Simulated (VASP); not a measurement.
# ZnB15P15 (a cell with a defect) in VASP: settings compared

The runs below take ZnB15P15 (a cell with a defect) through single point, with LDA, PBE.

Program: VASP 6.6.1. These are calculated values, not measurements. Logs are shortened: lines on timing, memory, paths and dates and some standing lists are left out, and cuts for length are marked.

### 1 The cell of the first run

The cell holds a defect, 31 atoms: a = 7.878 Å, b = 7.878 Å, c = 7.878 Å, α = 109.47°, β = 109.47°, γ = 109.47°.

### 2 Single point, LDA

Input file INCAR:

```
PREC = Accurate
ENCUT = 420
EDIFF = 1E-6
ISMEAR = -1
SIGMA = 0.01
LREAL = Auto
LASPH = True
NELM = 120
ALGO = Normal
ISIF = 2
LWAVE = False
LCHARG = True
GGA = CA
LELF = True
LVHAR = True
NBANDS = 87
NELECT = 130.0
GGA_COMPAT = False
```

Input file KPOINTS:

```
Automatic mesh
0
Gamma
  1 1 1
  0.25 0.25 0.25
```

Input file POSCAR:

```
ZnB15P15
1.0
   -4.5480984036      4.5480984036     -4.5480984036
    4.5480984036      4.5480984036      4.5480984036
    4.5480984036     -4.5480984036     -4.5480984036
B Zn P
15 1 15
Direct
    0.0051837465      0.0027935824      0.0007373539
    0.0052898540      0.2513317905      0.7526046148
    0.0065515457      0.4960914838      0.5094740314
    0.0067900060      0.7596351119      0.2455851752
    0.2545791079     -0.0022750524      0.7471301859
    0.2543854530      0.2449467106      0.5020602113
    0.2545332485      0.7528153964     -0.0055216718
    0.5036355110     -0.0016079327      0.4957794517
    0.5020366082      0.2525219719      0.2503791355
    0.5022535007      0.5009937476      0.0019694310
    0.5033386723      0.7460620698      0.7473049646
    0.7546130960     -0.0009151615      0.2498816750
    0.7328643178      0.2304337054     -0.0200742054
    0.7547395059      0.5004969342      0.7486264021
    0.7547600340      0.7457402862      0.4951242993
    0.0990966974      0.4969741957      0.2463955606
    0.0097515428      0.0058502486      0.7553199487
    0.0078403640      0.2488745147      0.5003005953
    0.0078697137      0.7507916252     -0.0016871686
    0.2567517127     -0.0045903988      0.5003923566
    0.2553962821      0.2510655990      0.2598252741
    0.2558727265      0.5107525432      0.0002746833
    0.2566856333      0.7510032671      0.7447212623
    0.5051989716      0.0016989872      0.2486738998
    0.5066193031      0.2551455860      0.0045689734
    0.5051763524      0.4992086196      0.7508815724
    0.5279736020      0.7689956062      0.5180804318
    0.7590589732      0.0024052391      0.0038838679
    0.7591536122      0.2546348606      0.7519566404
    0.7584863013      0.4996336890      0.4970116832
    0.7587268703      0.7476671949      0.2490446411
```

Potentials or basis: VASP PAW LDA potentials, release 64 (B, Zn, P).

Launch:

```sh
cat potpaw_LDA.64/B/POTCAR potpaw_LDA.64/Zn/POTCAR potpaw_LDA.64/P/POTCAR > POTCAR
mpirun -np 1 vasp_std > vasp.out
```

OUTCAR:

```text
PREC = Accurate
   ENCUT = 420
   EDIFF = 1E-6
   ISMEAR = -1
   LREAL = Auto
   LASPH = True
   NELM = 120
   ISIF = 2
   GGA = CA
   NELECT = 130.0

 ion  position               nearest neighbor table
   1  0.005  0.003  0.001-  28 1.95  17 1.95  19 1.99  21 1.99
   2  0.005  0.251  0.753-  29 1.95  17 1.95  18 1.99  22 1.99
   3  0.007  0.496  0.509-  18 1.93  30 1.93  23 1.95  16 2.42
   4  0.007  0.760  0.246-  19 1.93  31 1.93  20 1.95  16 2.41
   5  0.255  0.998  0.747-  23 1.94  20 1.94  17 1.97  25 2.01
   6  0.254  0.245  0.502-  21 1.93  18 1.95  20 1.97  26 1.98
   7  0.255  0.753  0.994-  22 1.93  19 1.95  23 1.97  24 1.98
   8  0.504  0.998  0.496-  27 1.94  20 1.95  24 1.96  29 2.02
   9  0.502  0.253  0.250-  25 1.96  21 1.97  30 1.97  24 1.98
  10  0.502  0.501  0.002-  25 1.96  22 1.96  31 1.97  26 1.98
  11  0.503  0.746  0.747-  27 1.94  23 1.95  26 1.96  28 2.02
  12  0.755  0.999  0.250-  28 1.96  24 1.97  18 1.98  31 1.99
  13  0.733  0.230  0.980-  25 1.92  28 1.94  29 1.94  16 2.47
  14  0.755  0.500  0.749-  29 1.96  26 1.97  19 1.98  30 1.99
  15  0.755  0.746  0.495-  27 1.92  30 1.95  31 1.95  17 2.04
  16  0.099  0.497  0.246-   4 2.41   3 2.42  13 2.47  21 2.63  22 2.64  27 2.81
  17  0.010  0.006  0.755-   2 1.95   1 1.95   5 1.97  15 2.04
  18  0.008  0.249  0.500-   3 1.93   6 1.95  12 1.98   2 1.99
  19  0.008  0.751  0.998-   4 1.93   7 1.95  14 1.98   1 1.99
  20  0.257  0.995  0.500-   5 1.94   4 1.95   8 1.95   6 1.97
  21  0.255  0.251  0.260-   6 1.93   9 1.97   1 1.99  16 2.63
  22  0.256  0.511  0.000-   7 1.93  10 1.96   2 1.99  16 2.64
  23  0.257  0.751  0.745-   5 1.94   3 1.95  11 1.95   7 1.97
  24  0.505  0.002  0.249-   8 1.96  12 1.97   7 1.98   9 1.98
  25  0.507  0.255  0.005-  13 1.92  10 1.96   9 1.96   5 2.01
  26  0.505  0.499  0.751-  11 1.96  14 1.97   6 1.98  10 1.98
  27  0.528  0.769  0.518-  15 1.92   8 1.94  11 1.94  16 2.81
  28  0.759  0.002  0.004-  13 1.94   1 1.95  12 1.96  11 2.02
  29  0.759  0.255  0.752-  13 1.94   2 1.95  14 1.96   8 2.02
  30  0.758  0.500  0.497-   3 1.93  15 1.95   9 1.97  14 1.99
  31  0.759  0.748  0.249-   4 1.93  15 1.95  10 1.97  12 1.99

  LATTYP: Found a body centered cubic cell.
 ALAT       =     9.0961968072

  Lattice vectors:

 A1 = (  -4.5480984036,   4.5480984036,  -4.5480984036)
 A2 = (   4.5480984036,   4.5480984036,   4.5480984036)
 A3 = (   4.5480984036,  -4.5480984036,  -4.5480984036)

Analysis of symmetry for initial positions (statically):
=====================================================================
 Subroutine PRICEL returns:
 Original cell was already a primitive cell.

 Routine SETGRP: Setting up the symmetry group for a
 body centered cubic supercell.

 Subroutine GETGRP returns: Found  1 space group operations
 (whereof  1 operations were pure point group operations)
 out of a pool of 48 trial point group operations.

The static configuration has the point symmetry C_1 .

Analysis of symmetry for dynamics (positions and initial velocities):
=====================================================================
 Subroutine PRICEL returns:
 Original cell was already a primitive cell.

 Routine SETGRP: Setting up the symmetry group for a
 body centered cubic supercell.

 Subroutine GETGRP returns: Found  1 space group operations
 (whereof  1 operations were pure point group operations)
 out of a pool of 48 trial point group operations.

The dynamic configuration has the point symmetry C_1 .

 Subroutine INISYM returns: Found  1 space group operations
 (whereof  1 operations are pure point group operations),
 and found     1 'primitive' translations

----------------------------------------------------------------------------------------

                                     Primitive cell

  volume of cell :     376.3133

  direct lattice vectors                    reciprocal lattice vectors
    -4.548098404  4.548098404 -4.548098404     0.000000000  0.109936056 -0.109936056
     4.548098404  4.548098404  4.548098404     0.109936056  0.109936056  0.000000000
     4.548098404 -4.548098404 -4.548098404     0.109936056  0.000000000 -0.109936056

  length of vectors
     7.877537513  7.877537513  7.877537513     0.155473061  0.155473061  0.155473061

  position of ions in fractional coordinates (direct lattice)
     0.005183747  0.002793582  0.000737354
     0.005289854  0.251331790  0.752604615
     0.006551546  0.496091484  0.509474031
     0.006790006  0.759635112  0.245585175
     0.254579108  0.997724948  0.747130186
     0.254385453  0.244946711  0.502060211
[... 23 lines left out ...]
     0.758486301  0.499633689  0.497011683
     0.758726870  0.747667195  0.249044641

  ion indices of the primitive-cell ions
   primitive index   ion index
                 1           1
                 2           2
                 3           3
                 4           4
                 5           5
                 6           6
[... 23 lines left out ...]
                30          30
                31          31

----------------------------------------------------------------------------------------

 KPOINTS: Automatic mesh

Automatic generation of k-mesh.
 Grid dimensions read from file:
 generate k-points for:    1    1    1

 Generating k-lattice:

  Cartesian coordinates                     Fractional coordinates (reciprocal lattice)
     0.000000000  0.109936056 -0.109936056     1.000000000  0.000000000  0.000000000
     0.109936056  0.109936056  0.000000000     0.000000000  1.000000000  0.000000000
     0.109936056  0.000000000 -0.109936056     0.000000000  0.000000000  1.000000000

  Length of vectors
     0.155473061  0.155473061  0.155473061

  Shift w.r.t. Gamma in fractional coordinates (k-lattice)
     0.250000000  0.250000000  0.250000000

 Subroutine IBZKPT returns following result:
 ===========================================

 Found      1 irreducible k-points:

 Following reciprocal coordinates:
            Coordinates               Weight
  0.250000  0.250000  0.250000      2.000000
   k-points           NKPTS =      1   k-points in BZ     NKDIM =      1   number of bands    NBANDS=     87
   number of dos      NEDOS =    301   number of ions     NIONS =     31
   total plane-waves  NPLWV = 157464
   dimension x,y,z NGX =    54 NGY =   54 NGZ =   54
   dimension x,y,z NGXF=   108 NGYF=  108 NGZF=  108
   ions per type =              15   1  15
   NGX,Y,Z   is equivalent  to a cutoff of  11.40, 11.40, 11.40 a.u.
   NGXF,Y,Z  is equivalent  to a cutoff of  22.79, 22.79, 22.79 a.u.
 SYSTEM =  unknown system
   PREC   = accura    normal or accurate (medium, high low for compatibility)
   ISTART =      0    job   : 0-new  1-cont  2-samecut
   ICHARG =      2    charge: 1-file 2-atom 10-const
   ISPIN  =      1    spin polarized calculation?
   LNONCOLLINEAR =      F non collinear calculations
   LSORBIT =      F    spin-orbit coupling
   LASPH  =      T    aspherical Exc in radial PAW
   ENCUT  =  420.0 eV  30.87 Ry    5.56 a.u.  13.16 13.16 13.16*2*pi/ulx,y,z
   NELM   =    120;   NELMIN=  2; NELMDL= -5     # of ELM steps
   EDIFF  = 0.1E-05   stopping-criterion for ELM
   LREAL  =      T    real-space projection
   EDIFFG = 0.1E-04   stopping-criterion for IOM
   NSW    =      0    number of steps for IOM
   IBRION =     -1    ionic relax: 0-MD 1-quasi-New 2-CG
   NFREE  =      0    steps in history (QN), initial steepest desc. (CG)
   ISIF   =      2    stress and relaxation
   ISYM   =      2    0-nonsym 1-usesym 2-fastsym
   POTIM  = 0.5000    time-step for ionic-motion
   TEBEG  =    0.0;   TEEND  =   0.0 temperature during run
   PSTRESS=    0.0 pullay stress
   NELECT =     130.0000    total number of electrons
   NUPDOWN=      -1.0000    fix difference up-down
   EMIN   =  10.00;   EMAX   =-10.00  energy-range for DOS
   EFERMI =   0.00;   METHOD = LEGACY
   ISMEAR =    -1;   SIGMA  =   0.01  broadening in eV -4-tet -1-fermi 0-gaus
   EFERMI_NEDOS =   21; number of points for ismear=-14 and -15
   IALGO  =     38    algorithm
   IMIX   =      4    mixing-type and parameters
     AMIX     =   0.40;   BMIX     =  1.00
     AMIX_MAG =   1.60;   BMIX_MAG =  1.00
  volume/ion in A,a.u.               =      12.14        81.92
  Fermi-wavevector in a.u.,A,eV,Ry     =   1.148699  2.170726 17.953003  1.319509
  Thomas-Fermi vector in A             =   2.285372
   LORBIT       =      0    0 simple, 1 ext, 2 COOP (PROOUT), +10 PAW based schemes
   GGA     = CA    functional components
   LHFCALC =     F    Hartree Fock is set to
   AEXX    =    0.0000 exact exchange contribution
   IVDW    =     0    specifies the selected vdW correction
   LEPSILON=     F    determine dielectric tensor
   LRPA    =     F    only Hartree local field effects (RPA)
 non-spin polarized calculation
  energy-cutoff  :      420.00
  volume of cell :      376.31
 maximum number of plane-waves:      7416
 NGX is ok and might be reduce to    54
   NGX = 27   NGY = 27   NGZ = 27

 number of electron     130.0000000 magnetization

 Free energy of the ion-electron system (eV)
  ---------------------------------------------------
  ext. energy  EPLUGINS =         0.00000000
  ---------------------------------------------------
  free energy    TOTEN  =      -225.35486665 eV

  energy without entropy =     -225.35466067  energy(sigma->0) =     -225.35476366

 E-fermi :   6.5410     XC(G=0): -10.9356

 val. band max:        6.4670261205   @ k =   0.2500   0.2500   0.2500
 cond. band min:       6.6149467434   @ k =   0.2500   0.2500   0.2500
 fundamental gap:      0.1479206229
 Fermi energy:         6.5409864320

 k-point     1 :       0.2500    0.2500    0.2500
  band No.  band energies     occupation
      1      -7.4228      2.00000
      2      -7.3154      2.00000
      3      -7.2355      2.00000
      4      -6.8137      2.00000
      5      -4.8542      2.00000
      6      -4.8515      2.00000
[... 69 lines left out ...]
     76       9.7185      0.00000
     77       9.7373      0.00000
 [bands above 77 left out]

------------------------ aborting loop because EDIFF is reached ----------------------------------------

  FORCE on cell =-STRESS in cart. coord.  units (eV):
  Direction    XX          YY          ZZ          XY          YZ          ZX
  --------------------------------------------------------------------------------------
  -------------------------------------------------------------------------------------
  Total      -45.0181209    -32.3183224    -32.7542261     -0.9774920      4.3374924      1.1696413
  in kB     -191.6674641   -137.5972779   -139.4531653     -4.1617333     18.4671450      4.9798208
  external PRESSURE =    -156.2393024 kB  Pullay stress =       0.0000000 kB

 VOLUME and BASIS-vectors are now :
 -----------------------------------------------------------------------------
  energy-cutoff  :      420.00
  volume of cell :      376.31
      direct lattice vectors                 reciprocal lattice vectors
    -4.548098404  4.548098404 -4.548098404     0.000000000  0.109936056 -0.109936056
     4.548098404  4.548098404  4.548098404     0.109936056  0.109936056  0.000000000
     4.548098404 -4.548098404 -4.548098404     0.109936056  0.000000000 -0.109936056

 POSITION                                       TOTAL-FORCE (eV/Angst)
 -----------------------------------------------------------------------------------
     -0.00752      0.03293     -0.01422         0.008267     -0.000841      0.019393
      4.54194     -2.25578     -2.30390         0.008187     -0.016036      0.000949
      4.54361     -0.03107     -0.09066        -0.002381     -0.010001     -0.040215
      4.54096      2.36883      2.30707        -0.002302      0.043153      0.011838
      6.77792      2.29758     -0.01812        -0.025144     -0.010975      0.011470
      2.24049     -0.01241     -2.32635        -0.003573      0.005270      0.021677
[... 23 lines left out ...]
      1.08317      3.46160     -3.43775        -0.001575      0.008178     -0.007115
      1.08238      5.71855     -1.18298         0.000551      0.008605     -0.008385
 -----------------------------------------------------------------------------------
    total drift:                               -0.002222     -0.001762     -0.005978

  FREE ENERGIE OF THE ION-ELECTRON SYSTEM (eV)
  ---------------------------------------------------
  free  energy   TOTEN  =      -225.3548666495 eV

  energy  without entropy=     -225.3546606681  energy(sigma->0) =     -225.35476366
```

It took 88 s on 1 thread of Intel Xeon (Emerald Rapids), shared host; peak memory 0.3 GiB.

What came out:

| Item | Value |
| --- | --- |
| Free energy | -225.3549 eV |
| Largest force | 0.086 eV/Å |

Forces on the atoms (eV/Å):
```
B    0.008 -0.001  0.019
B    0.008 -0.016  0.001
B   -0.002 -0.010 -0.040
B   -0.002  0.043  0.012
B   -0.025 -0.011  0.011
B   -0.004  0.005  0.022
B   -0.002 -0.022 -0.004
B   -0.005 -0.009  0.001
B    0.003  0.004  0.014
B    0.002 -0.014 -0.003
B   -0.001  0.001  0.008
B   -0.006  0.007  0.013
B   -0.047 -0.012  0.012
B   -0.006 -0.014 -0.005
B    0.007 -0.017  0.019
Zn  -0.019 -0.015  0.010
P    0.015  0.011 -0.012
P    0.008  0.020  0.005
P    0.011 -0.007 -0.020
P   -0.006  0.003 -0.012
P   -0.013 -0.074 -0.030
P   -0.015  0.027  0.071
P   -0.005  0.013 -0.004
P    0.007 -0.002 -0.013
P    0.001  0.017 -0.016
P    0.007  0.014  0.005
P    0.075  0.028 -0.032
P    0.001  0.011 -0.003
P    0.006  0.002 -0.014
P   -0.002  0.008 -0.007
P    0.001  0.009 -0.008
```

Caveat: the k points lie up to 0.98 Å⁻¹ apart, too coarse for converged energies, forces and pressures; the cell carries a net charge on a neutralising background, which shifts energy and pressure; the cell is charged against a uniform background, so pressure and absolute levels hang on convention.

[end of part 1 of 2]
